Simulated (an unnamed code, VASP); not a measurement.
# HgTe: VASP beside the unnamed code

INCAR

```
SYSTEM = HgTe
  ALGO = Normal
  EDIFF = 1E-7
  ENCUT = 520
  GGA = PE
  ISIF = 2
  ISMEAR = -1
  LASPH = .TRUE.
  LCHARG = .FALSE.
  LREAL = .FALSE.
  LWAVE = .FALSE.
  NBANDS = 16
  NELM = 60
  PREC = Accurate
  SIGMA = 0.02
```

Contents of KPOINTS:

```
k-points
0
G
  6 6 6
  0 0 0
```

File POSCAR:

```
HgTe
1.0
    0.0000000000      3.1977575874      3.1977575874
    3.1977575874      0.0000000000      3.1977575874
    3.1977575874      3.1977575874      0.0000000000
Hg Te
1 1
Direct
    0.0000000000      0.0000000000      0.0000000000
    0.2500000000      0.2500000000      0.2500000000
```

Input for the unnamed code:

```yaml
crystal:
  lattice:
    - [0.0, 3.1977575874, 3.1977575874]
    - [3.1977575874, 0.0, 3.1977575874]
    - [3.1977575874, 3.1977575874, 0.0]
  atoms:
    - { symbol: Hg, position: [0.0, 0.0, 0.0] }
    - { symbol: Te, position: [0.25, 0.25, 0.25] }
kpoints:
  mp_grid: { grid: [6, 6, 6] }
  band_path:
    path:
      - [0.0, 0.0, 0.0]
      - [-0.5, -0.5, 0.0]
      - [-0.375, -0.375, 0.25]
      - [-0.375, 0.0, 0.375]
      - [0.0, 0.0, 0.5]
      - [-0.5, -0.25, 0.25]
    npoints: 1
hamiltonian:
  xc: pbe
scf:
  occupations: { method: fermi_dirac, width: 0.02 }
  n_extra_bands: 4
output:
  forces: true
  stress: true
  eigenvalues: true
```

Change from the starting cell: hydrostatic strain -2.8%.

Alike in both runs: task single point; functional PBE; k mesh 6 × 6 × 6; occupations fermi-dirac, width 0.02 eV; no spin polarisation.

```csv
,VASP,unnamed code
version,VASP 6.6.1,unnamed code
potentials or method,"VASP PAW PBE potentials, release 64 (Hg, Te)","plane waves, PAW"
plane-wave cutoff (eV),520,420
valence electrons in the cell,18,36
```

VASP gave:

```
pressure (GPa) : 5.6
```

Problem. Estimate the unnamed code's values.

Solution. Pressure (GPa): 5.5.

VASP's potentials hold 18 valence electrons a cell and the unnamed code's 36, so a difference there can come from the potentials and not from the codes.

Spin-orbit coupling is off throughout.

How long it took:

|  | VASP | unnamed code |
| --- | --- | --- |
| wall time | not given | 0.91 s |
| run on | 1 core | 4 threads |
| processor | Intel Xeon 6975P-C (Granite Rapids) | Arm Neoverse V2 |
| launch command | `mpirun -np 1 vasp_std > vasp.out` | `dft run input.yaml --threads 4 --pin off --max-ram 5529MiB --backend cpu --events-out ev --progress --plain --runs-dir out` |

Each run was timed once on a host shared with other jobs, which can slow it. A run may also have computed things that aren't shown. The unnamed code was a development build.
